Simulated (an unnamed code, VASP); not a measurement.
**One calculation of TiC, two programs**

```
Ti C
1.0
     0.00000    2.16400    2.16400
     2.16400    0.00000    2.16400
     2.16400    2.16400    0.00000
Ti C
1 1
Direct
  0.98267 0.98267 0.01733
  0.50000 0.50000 0.50000
```

Change from the starting cell: all Ti atoms moved +0.075 Å, as atom 1 towards its neighbour atom 2 (C) at 2.164 Å.

Alike in both runs: task single point; functional r2SCAN; k mesh 18 × 18 × 18; occupations gaussian, width 0.15 eV; no spin polarisation.

|  | VASP | unnamed code |
| --- | --- | --- |
| version | VASP 6.6.1 | unnamed code |
| potentials or method | VASP PAW PBE potentials, release 64 (Ti_sv, C) | scalar-relativistic, plane waves, PAW |
| plane-wave cutoff (eV) | 520 | 500 |
| valence electrons in the cell | 16 | 16 |

```tsv
	VASP	unnamed code	unnamed code less VASP
gap on the k mesh at the Fermi level (eV)	none	none	-
pressure (GPa)	1.6	0.6	-0.95
traceless stress, the component that is largest in VASP (GPa)	1.06	1.02	-0.037
rms of the force components (eV/Å)	0.397	0.388	-0.0093
```

VASP's potentials were made for PBE, not for r2SCAN. Atom by atom the forces differ by 0.009 eV/Å (rms over components). A gap of «none» marks a metal or a gap that the smearing closes. With one functional, cell and mesh, what is left measures potentials, basis and numerics.

Cost of the runs:

|  | VASP | unnamed code |
| --- | --- | --- |
| wall time | not given | 42 s |
| run on | 1 core | 1 thread |
| processor | Intel Xeon 6975P-C (Granite Rapids) | Intel Xeon at 2.5 GHz (Skylake/Cascade Lake) |
| launch command | `mpirun -np 1 vasp_std > vasp.out` | `dft run input.yaml --threads 1 --pin off --max-ram 2560MiB --backend cpu --events-out ev --progress --plain --runs-dir out` |

Each run was timed once on a host shared with other jobs, which can slow it. A time includes anything else that the run computed. The unnamed code was a development build. These times show the scale of the cost.
